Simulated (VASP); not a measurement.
CdGa2O2: relaxation of cell and atoms with PBE

Crystal: CdGa2O2.

```
CELL_PARAMETERS angstrom
3.60613 0.00000 0.00000
-1.80307 3.12300 0.00000
0.00000 0.00000 6.23718
ATOMIC_POSITIONS crystal
Cd 0.00000 0.00000 0.00000
Ga 0.66667 0.33333 0.71874
Ga 0.33333 0.66667 0.28126
O 0.33333 0.66667 0.62912
O 0.66667 0.33333 0.37088
```

The cell was generated, and may not be a known phase.

- Program: VASP 6.6.1
- Task: relaxation of cell and atoms
- Functional: PBE
- Potentials or basis: VASP PAW PBE potentials, release 64 (Cd, Ga_d, O)
- Cutoff: 600 eV
- k mesh: 4 × 4 × 2
- Occupations: gaussian, width 0.15 eV
- Spin: no spin polarisation
- Dipole correction: no
- Further INCAR settings: ALGO = Normal; EDIFF = 1e-07; IBRION = 2; EDIFFG = -0.08; NSW = 36; ISIF = 3

| Property | Result |
| --- | --- |
| Relaxed volume | 14.44 Å³/atom |
| Relaxed cell | a = 3.157 Å, b = 3.157 Å, c = 8.370 Å, α = 90.00°, β = 90.00°, γ = 120.00° |
| Space group after relaxing (to 0.1 Å) | P-3m1 (No. 164) |
| Energy gained by relaxing | 308.3 meV/atom |
| Ionic steps | 20 |
| Pressure after relaxing | 0.0 GPa |
| Largest force after relaxing | 0.052 eV/Å |
| Band gap on the k mesh | zero (bands 25 and 26 overlap by 0.58 eV) |

Forces on the atoms (eV/Å):
```
Cd   0.000  0.000  0.000
Ga   0.000  0.000  0.052
Ga   0.000  0.000 -0.052
O    0.000  0.000  0.045
O    0.000  0.000 -0.045
```

Stress tensor (GPa, compression positive):
```
 0.09  0.00  0.00
 0.00  0.09  0.00
 0.00  0.00 -0.25
```

Step by step:
```
step  energy change (eV)  largest force (eV/Å)  pressure (GPa)  volume (Å³)
   1              0.0000                2.5194            2.21        70.24
   2             -0.5823                1.2274            0.46        72.20
   3             -0.8286                0.8893            0.62        74.16
   4             -0.8353                0.9347            0.90        74.59
   5             -1.0503                0.4256           -1.08        76.35
   6             -1.1955                0.6338           -3.89        79.17
   7             -1.2769                0.7426           -0.88        76.46
   8             -1.2769                0.7390           -1.02        76.56
   9             -1.3357                0.5049           -0.53        75.54
  10             -1.3690                0.7299            0.83        73.88
  11             -1.4099                0.4121           -0.28        73.78
  12             -1.4352                0.0867           -1.79        73.62
  13             -1.4675                0.1076            0.08        71.92
  14             -1.4780                0.1584            2.09        70.39
  15             -1.5086                0.1708            2.22        70.34
  16             -1.5200                0.1926            2.71        70.21
  17             -1.5216                0.1880            2.55        70.25
  18             -1.5382                0.2315           -0.54        72.28
  19             -1.5383                0.2288           -0.34        72.15
  20             -1.5415                0.0522           -0.02        72.22
```

Final structure:
```cif
data_structure
_symmetry_space_group_name_H-M 'P 1'
_symmetry_Int_Tables_number 1
_cell_length_a 3.1566
_cell_length_b 3.1566
_cell_length_c 8.3699
_cell_angle_alpha 90.000
_cell_angle_beta 90.000
_cell_angle_gamma 120.000
_cell_volume 72.22
loop_
_atom_site_label
_atom_site_type_symbol
_atom_site_fract_x
_atom_site_fract_y
_atom_site_fract_z
_atom_site_occupancy
Cd1 Cd 0.00000 0.00000 0.00000 1
Ga1 Ga 0.66667 0.33333 0.70766 1
Ga2 Ga 0.33333 0.66667 0.29234 1
O1 O 0.33333 0.66667 0.62555 1
O2 O 0.66667 0.33333 0.37445 1
```

Levels at points of the mesh, in eV from the Fermi level:
| k point | band 21 | band 22 | band 23 | band 24 | band 25 | band 26 | band 27 | band 28 | band 29 | band 30 |
| --- | --- | --- | --- | --- | --- | --- | --- | --- | --- | --- |
| (0.00, 0.00, 0.00) | -3.97 | -3.97 | -3.65 | -3.65 | -1.23 | -0.68 | 2.42 | 6.05 | 8.71 | 8.71 |
| (0.50, 0.00, 0.00) | -4.84 | -4.55 | -4.12 | -1.88 | -1.56 | 0.59 | 0.98 | 3.23 | 5.18 | 6.72 |
| (0.00, 0.00, 0.50) | -3.97 | -3.65 | -3.65 | -3.57 | -3.06 | 0.86 | 2.17 | 5.59 | 8.93 | 8.93 |
| (0.50, 0.00, 0.50) | -4.57 | -4.45 | -4.30 | -2.32 | -1.63 | 1.02 | 1.08 | 3.19 | 4.91 | 6.98 |

Wall time 7.2 min on 1 thread of Intel Xeon 8481C (shared host), peak memory 0.22 GiB.

Caveat: the k points lie up to 0.57 Å⁻¹ apart in the final cell, too coarse for converged energies and pressures of a metal; a cell axis changed by over 15 % at a fixed basis, so the end point is rough; the relaxation stopped at a loose force limit of 0.08 eV/Å, so its end isn't a converged minimum.
